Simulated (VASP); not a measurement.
Input of a VASP 6.6.1 run:

File INCAR:

```
SYSTEM = Cu2O
PREC = Accurate
ENCUT = 600
EDIFF = 1E-6
ISMEAR = 0
SIGMA = 0.02
LREAL = .FALSE.
LASPH = .TRUE.
NELM = 120
ALGO = Normal
ISIF = 2
LWAVE = .FALSE.
LCHARG = .FALSE.
GGA = PE
NBANDS = 37
GGA_COMPAT = .FALSE.
```

Contents of KPOINTS:

```
regular mesh
0
G
  8 8 8
  0 0 0
```

POSCAR

```
Cu2O
1.0
    4.2548215079      0.0000000000      0.0000000000
    0.0000000000      4.2548215079      0.0000000000
    0.0000000000      0.0000000000      4.2548215079
Cu O
4 2
Direct
    0.2500000000      0.2500000000      0.2500000000
    0.2500000000      0.7500000000      0.7500000000
    0.7500000000      0.7500000000      0.2500000000
    0.7500000000      0.2500000000      0.7500000000
    0.0000000000      0.0000000000      0.0000000000
    0.5000000000      0.5000000000      0.5000000000
```

Potentials or basis: VASP PAW PBE potentials, release 64 (Cu, O).

The run is started by

```sh
$ cat potpaw_PBE.64/Cu/POTCAR potpaw_PBE.64/O/POTCAR > POTCAR
$ mpirun -np 1 vasp_std > vasp.out
```

Question: Estimate the pressure.

Answer: 4.5 GPa.

Question: Estimate the band gap on the k mesh.

Answer: 0.55 eV.

Caveat: the cell stands under pressure; semilocal functionals underestimate gaps, and a narrow one can read as zero. A k mesh can miss the band edges.

The PBE single point behind this (6 atoms in its input) took 2.8 min of wall time on one MPI rank of Intel Xeon 8259CL. The host was shared with other jobs, which can slow a run.
